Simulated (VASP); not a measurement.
# YTl4P (P-43m) in VASP: notebook

Runs on YTl4P. Level: PBE. Tasks: single point.

Program: VASP 6.6.1. These are calculated values, not measurements. Logs are shortened: lines on timing, memory, paths and dates and some standing lists are left out, and cuts for length are marked.

## 1. The cell of the first run

It takes space group P-43m (No. 215, cubic). The conventional cell has a = 6.321 Å, b = 6.321 Å, c = 6.321 Å, α = 90.00°, β = 90.00°, γ = 90.00°. Y (site symmetry -43m) has 4 Tl at 2.93 Å within 3.9 Å. Within 3.4 Å of Tl (site symmetry 3m) lie 1 P at 2.54 Å and 1 Y at 2.93 Å. Within 3.4 Å of P (site symmetry -43m) lie 4 Tl at 2.54 Å.

The cell was generated, and may not be a known phase.

## 2. Single point, PBE

INCAR

```
PREC = Accurate
ENCUT = 500
EDIFF = 1E-6
ISMEAR = 0
SIGMA = 0.2
LREAL = F
LASPH = T
NELM = 120
ALGO = Normal
ISIF = 2
LWAVE = F
LCHARG = F
GGA = PE
NBANDS = 43
GGA_COMPAT = F
```

KPOINTS

```
regular mesh
0
Gamma
  3 3 3
```

POSCAR

```
YTl4P
1.0
    6.3206491867      0.0000000000      0.0000000000
    0.0000000000      6.3206491867      0.0000000000
    0.0000000000      0.0000000000      6.3206491867
Y Tl P
1 4 1
Direct
    0.0000000000      0.0000000000      0.0000000000
    0.7324268925      0.7324268925      0.7324268925
    0.2675731075      0.2675731075      0.7324268925
    0.2675731075      0.7324268925      0.2675731075
    0.7324268925      0.2675731075      0.2675731075
    0.5000000000      0.5000000000      0.5000000000
```

Potentials or basis: VASP PAW PBE potentials, release 64 (Y_sv, Tl_d, P).

Run with:

```sh
$ cat potpaw_PBE.64/Y_sv/POTCAR potpaw_PBE.64/Tl_d/POTCAR potpaw_PBE.64/P/POTCAR > POTCAR
$ mpirun -np 1 vasp_std > vasp.out
```

OUTCAR:

```text
PREC = Accurate
   ENCUT = 500
   EDIFF = 1E-6
   ISMEAR = 0
   LREAL = F
   LASPH = T
   NELM = 120
   ISIF = 2
   GGA = PE

 ion  position               nearest neighbor table
   1  0.000  0.000  0.000-   2 2.93   3 2.93   4 2.93   5 2.93
   2  0.732  0.732  0.732-   6 2.54   1 2.93
   3  0.268  0.268  0.732-   6 2.54   1 2.93
   4  0.268  0.732  0.268-   6 2.54   1 2.93
   5  0.732  0.268  0.268-   6 2.54   1 2.93
   6  0.500  0.500  0.500-   2 2.54   3 2.54   4 2.54   5 2.54

  LATTYP: Found a simple cubic cell.
 ALAT       =     6.3206491867

  Lattice vectors:

 A1 = (   6.3206491867,   0.0000000000,   0.0000000000)
 A2 = (   0.0000000000,   6.3206491867,   0.0000000000)
 A3 = (   0.0000000000,   0.0000000000,   6.3206491867)

Analysis of symmetry for initial positions (statically):
=====================================================================
 Subroutine PRICEL returns:
 Original cell was already a primitive cell.

 Routine SETGRP: Setting up the symmetry group for a
 simple cubic supercell.

 Subroutine GETGRP returns: Found 24 space group operations
 (whereof 24 operations were pure point group operations)
 out of a pool of 48 trial point group operations.

The static configuration has the point symmetry T_d .

Analysis of symmetry for dynamics (positions and initial velocities):
=====================================================================
 Subroutine PRICEL returns:
 Original cell was already a primitive cell.

 Routine SETGRP: Setting up the symmetry group for a
 simple cubic supercell.

 Subroutine GETGRP returns: Found 24 space group operations
 (whereof 24 operations were pure point group operations)
 out of a pool of 48 trial point group operations.

The dynamic configuration has the point symmetry T_d .

 Subroutine INISYM returns: Found 24 space group operations
 (whereof 24 operations are pure point group operations),
 and found     1 'primitive' translations

----------------------------------------------------------------------------------------

                                     Primitive cell

  volume of cell :     252.5138

  direct lattice vectors                    reciprocal lattice vectors
     6.320649187  0.000000000  0.000000000     0.158211597  0.000000000  0.000000000
     0.000000000  6.320649187  0.000000000     0.000000000  0.158211597  0.000000000
     0.000000000  0.000000000  6.320649187     0.000000000  0.000000000  0.158211597

  length of vectors
     6.320649187  6.320649187  6.320649187     0.158211597  0.158211597  0.158211597

  position of ions in fractional coordinates (direct lattice)
     0.000000000  0.000000000  0.000000000
     0.732426893  0.732426893  0.732426893
     0.267573107  0.267573107  0.732426893
     0.267573107  0.732426893  0.267573107
     0.732426893  0.267573107  0.267573107
     0.500000000  0.500000000  0.500000000

  ion indices of the primitive-cell ions
   primitive index   ion index
                 1           1
                 2           2
                 3           3
                 4           4
                 5           5
                 6           6

----------------------------------------------------------------------------------------

 KPOINTS: regular mesh

Automatic generation of k-mesh.
 Grid dimensions read from file:
 generate k-points for:    3    3    3

 Generating k-lattice:

  Cartesian coordinates                     Fractional coordinates (reciprocal lattice)
     0.052737199  0.000000000  0.000000000     0.333333333  0.000000000  0.000000000
     0.000000000  0.052737199  0.000000000     0.000000000  0.333333333  0.000000000
     0.000000000  0.000000000  0.052737199     0.000000000  0.000000000  0.333333333

  Length of vectors
     0.052737199  0.052737199  0.052737199

  Shift w.r.t. Gamma in fractional coordinates (k-lattice)
     0.000000000  0.000000000  0.000000000

 Subroutine IBZKPT returns following result:
 ===========================================

 Found      4 irreducible k-points:

 Following reciprocal coordinates:
            Coordinates               Weight
  0.000000  0.000000  0.000000      1.000000
  0.333333  0.000000  0.000000      6.000000
  0.333333  0.333333  0.000000     12.000000
  0.333333  0.333333  0.333333      8.000000
   k-points           NKPTS =      4   k-points in BZ     NKDIM =      4   number of bands    NBANDS=     43
   number of dos      NEDOS =    301   number of ions     NIONS =      6
   total plane-waves  NPLWV = 110592
   dimension x,y,z NGX =    48 NGY =   48 NGZ =   48
   dimension x,y,z NGXF=    96 NGYF=   96 NGZF=   96
   ions per type =               1   4   1
   NGX,Y,Z   is equivalent  to a cutoff of  12.62, 12.62, 12.62 a.u.
   NGXF,Y,Z  is equivalent  to a cutoff of  25.25, 25.25, 25.25 a.u.
 SYSTEM =  unknown system
   PREC   = accura    normal or accurate (medium, high low for compatibility)
   ISTART =      0    job   : 0-new  1-cont  2-samecut
   ICHARG =      2    charge: 1-file 2-atom 10-const
   ISPIN  =      1    spin polarized calculation?
   LNONCOLLINEAR =      F non collinear calculations
   LSORBIT =      F    spin-orbit coupling
   LASPH  =      T    aspherical Exc in radial PAW
   ENCUT  =  500.0 eV  36.75 Ry    6.06 a.u.  11.52 11.52 11.52*2*pi/ulx,y,z
   NELM   =    120;   NELMIN=  2; NELMDL= -5     # of ELM steps
   EDIFF  = 0.1E-05   stopping-criterion for ELM
   LREAL  =      F    real-space projection
   EDIFFG = 0.1E-04   stopping-criterion for IOM
   NSW    =      0    number of steps for IOM
   IBRION =     -1    ionic relax: 0-MD 1-quasi-New 2-CG
   NFREE  =      0    steps in history (QN), initial steepest desc. (CG)
   ISIF   =      2    stress and relaxation
   ISYM   =      2    0-nonsym 1-usesym 2-fastsym
   POTIM  = 0.5000    time-step for ionic-motion
   TEBEG  =    0.0;   TEEND  =   0.0 temperature during run
   PSTRESS=    0.0 pullay stress
   NELECT =      68.0000    total number of electrons
   NUPDOWN=      -1.0000    fix difference up-down
   EMIN   =  10.00;   EMAX   =-10.00  energy-range for DOS
   EFERMI =   0.00;   METHOD = LEGACY
   ISMEAR =     0;   SIGMA  =   0.20  broadening in eV -4-tet -1-fermi 0-gaus
   EFERMI_NEDOS =   21; number of points for ismear=-14 and -15
   IALGO  =     38    algorithm
   IMIX   =      4    mixing-type and parameters
     AMIX     =   0.40;   BMIX     =  1.00
     AMIX_MAG =   1.60;   BMIX_MAG =  1.00
  volume/ion in A,a.u.               =      42.09       284.01
  Fermi-wavevector in a.u.,A,eV,Ry     =   1.057181  1.997783 15.206309  1.117632
  Thomas-Fermi vector in A             =   2.192445
   LORBIT       =      0    0 simple, 1 ext, 2 COOP (PROOUT), +10 PAW based schemes
   GGA     = PE    functional components
   LHFCALC =     F    Hartree Fock is set to
   AEXX    =    0.0000 exact exchange contribution
   IVDW    =     0    specifies the selected vdW correction
   LEPSILON=     F    determine dielectric tensor
   LRPA    =     F    only Hartree local field effects (RPA)
 non-spin polarized calculation
 Gauss-broadening in eV      SIGMA  =   0.20
  energy-cutoff  :      500.00
  volume of cell :      252.51
 maximum number of plane-waves:      6443
 NGX is ok and might be reduce to    48

 number of electron      67.9999999 magnetization

 Free energy of the ion-electron system (eV)
  ---------------------------------------------------
  ext. energy  EPLUGINS =         0.00000000
  ---------------------------------------------------
  free energy    TOTEN  =       -18.53462894 eV

  energy without entropy =      -18.41819207  energy(sigma->0) =      -18.47641051

 E-fermi :   2.6312     XC(G=0):  -7.8972

 val. band max:        2.4931516743   @ k =   0.3333   0.3333   0.0000
 cond. band min:       2.6734670247   @ k =   0.3333   0.3333   0.3333
 fundamental gap:      0.1803153504
 Fermi energy:         2.6311928142

 k-point     1 :       0.0000    0.0000    0.0000
  band No.  band energies     occupation
      1     -40.7550      2.00000
      2     -20.7821      2.00000
      3     -20.7821      2.00000
      4     -20.7821      2.00000
      5     -10.0476      2.00000
      6      -9.1527      2.00000
[... 35 lines left out ...]
     42       5.1755      0.00000
     43       5.1755      0.00000

 k-point     2 :       0.3333    0.0000    0.0000
  band No.  band energies     occupation
      1     -40.7550      2.00000
      2     -20.7824      2.00000
      3     -20.7821      2.00000
      4     -20.7821      2.00000
      5     -10.0297      2.00000
      6      -9.1820      2.00000
[... 35 lines left out ...]
     42       5.2084      0.00000
     43       6.1393      0.00000

 k-point     3 :       0.3333    0.3333    0.0000
  band No.  band energies     occupation
      1     -40.7550      2.00000
      2     -20.7824      2.00000
      3     -20.7823      2.00000
      4     -20.7821      2.00000
      5     -10.0253      2.00000
      6      -9.1851      2.00000
[... 35 lines left out ...]
     42       5.2833      0.00000
     43       5.5721      0.00000

 k-point     4 :       0.3333    0.3333    0.3333
  band No.  band energies     occupation
      1     -40.7550      2.00000
      2     -20.7823      2.00000
      3     -20.7823      2.00000
      4     -20.7823      2.00000
      5     -10.0335      2.00000
      6      -9.1780      2.00000
[... 35 lines left out ...]
     42       5.9501      0.00000
     43       6.1337      0.00000

------------------------ aborting loop because EDIFF is reached ----------------------------------------

  FORCE on cell =-STRESS in cart. coord.  units (eV):
  Direction    XX          YY          ZZ          XY          YZ          ZX
  --------------------------------------------------------------------------------------
  -------------------------------------------------------------------------------------
  Total        0.6996639      0.6996639      0.6996639      0.0000000      0.0000000     -0.0000000
  in kB        4.4393053      4.4393053      4.4393053      0.0000000      0.0000000     -0.0000000
  external PRESSURE =       4.4393053 kB  Pullay stress =       0.0000000 kB

 VOLUME and BASIS-vectors are now :
 -----------------------------------------------------------------------------
  energy-cutoff  :      500.00
  volume of cell :      252.51
      direct lattice vectors                 reciprocal lattice vectors
     6.320649187  0.000000000  0.000000000     0.158211597  0.000000000  0.000000000
     0.000000000  6.320649187  0.000000000     0.000000000  0.158211597  0.000000000
     0.000000000  0.000000000  6.320649187     0.000000000  0.000000000  0.158211597

 POSITION                                       TOTAL-FORCE (eV/Angst)
 -----------------------------------------------------------------------------------
      0.00000      0.00000      0.00000        -0.000000     -0.000000     -0.000000
      4.62941      4.62941      4.62941         0.039878      0.039878      0.039878
      1.69124      1.69124      4.62941        -0.039878     -0.039878      0.039878
      1.69124      4.62941      1.69124        -0.039878      0.039878     -0.039878
      4.62941      1.69124      1.69124         0.039878     -0.039878     -0.039878
      3.16032      3.16032      3.16032        -0.000000     -0.000000     -0.000000
 -----------------------------------------------------------------------------------
    total drift:                               -0.000000     -0.000000      0.000000

  FREE ENERGIE OF THE ION-ELECTRON SYSTEM (eV)
  ---------------------------------------------------
  free  energy   TOTEN  =       -18.5346289401 eV

  energy  without entropy=      -18.4181920734  energy(sigma->0) =      -18.47641051
```

Wall time 1.7 min (1 thread of Intel Xeon 8259CL, shared host); peak memory 0.34 GiB.

What came out:

| Property | Result |
| --- | --- |
| Free energy | -18.5346 eV |
| Pressure | 0.4 GPa |
| Largest force | 0.069 eV/Å |
| Band gap on the k mesh | 0.18 eV (least direct gap 0.26 eV) |

Forces in eV/Å, atoms in the order of the input:
```
Y    0.000  0.000  0.000
Tl   0.040  0.040  0.040
Tl  -0.040 -0.040  0.040
Tl  -0.040  0.040 -0.040
Tl   0.040 -0.040 -0.040
P    0.000  0.000  0.000
```

Levels at points of the mesh, in eV from the valence-band top:
| k point | band 31 | band 32 | band 33 | band 34 | band 35 | band 36 | band 37 | band 38 |
| --- | --- | --- | --- | --- | --- | --- | --- | --- |
| (0.00, 0.00, 0.00) | -1.54 | -1.54 | -0.91 | -0.91 | 1.69 | 1.69 | 1.69 | 1.81 |

Caveat: spin-orbit coupling is left out, which moves the levels of the heavy elements; an odd mesh through Γ misses points on the zone boundary, where band edges can lie.

## 3. Single point, PBE

This run uses another cell than the first one, of 42.44 Å³/atom.

INCAR

```
SYSTEM = YTl4P
PREC     = Accurate       ! precision mode
ENCUT    = 500            ! plane-wave cutoff, eV
EDIFF    = 1E-6           ! SCF threshold, eV
ISMEAR   = 0              ! smearing method
SIGMA    = 0.2            ! smearing width, eV
LREAL    = .False.        ! projectors in reciprocal space
LASPH    = .True.         ! aspherical terms in the spheres
NELM     = 120            ! most SCF steps
ALGO     = Normal         ! electronic algorithm
ISIF     = 2              ! what is computed and relaxed
LWAVE    = .False.        ! write WAVECAR
LCHARG   = .False.        ! write CHGCAR
GGA      = PE             ! functional
NBANDS   = 43             ! bands
GGA_COMPAT= .False.
```

KPOINTS

```
regular mesh
0
Gamma
  3 3 3
  0 0 0
```

POSCAR

```
YTl4P
1.0
    6.3381741516      0.0000000000      0.0000000000
    0.0000000000      6.3381741516      0.0000000000
    0.0000000000      0.0000000000      6.3381741516
Y Tl P
1 4 1
Direct
    0.5000000000      0.5000000000      0.5000000000
    0.2325520839      0.2325520839      0.2325520839
    0.7674479161      0.7674479161      0.2325520839
    0.7674479161      0.2325520839      0.7674479161
    0.2325520839      0.7674479161      0.7674479161
    0.0000000000      0.0000000000      0.0000000000
```

Potentials or basis: VASP PAW PBE potentials, release 64 (Y_sv, Tl_d, P).

Run with:

```sh
$ cat potpaw_PBE.64/Y_sv/POTCAR potpaw_PBE.64/Tl_d/POTCAR potpaw_PBE.64/P/POTCAR > POTCAR
$ mpirun -np 1 vasp_std > vasp.out
```

Wall time 1.7 min (1 thread of Intel Xeon 8259CL, shared host); peak memory 0.34 GiB.

It converged, with:

| Property | Result |
| --- | --- |
| Free energy | -18.5396 eV |
| Pressure | 0.2 GPa |
| Largest force | 0.042 eV/Å |
| Band gap on the k mesh | 0.18 eV (least direct gap 0.25 eV) |

Forces in eV/Å, atoms in the order of the input:
```
Y    0.000  0.000  0.000
Tl   0.024  0.024  0.024
Tl  -0.024 -0.024  0.024
Tl  -0.024  0.024 -0.024
Tl   0.024 -0.024 -0.024
P    0.000  0.000  0.000
```

Levels at points of the mesh, in eV from the valence-band top:
```csv
k point,band 30,band 31,band 32,band 33,band 34,band 35,band 36,band 37,band 38,band 39
"(0.00, 0.00, 0.00)",-1.54,-1.54,-1.54,-0.90,-0.90,1.67,1.67,1.67,1.76,2.41
```

Caveat: spin-orbit coupling is left out, which moves the levels of the heavy elements; an odd mesh through Γ misses points on the zone boundary, where band edges can lie.
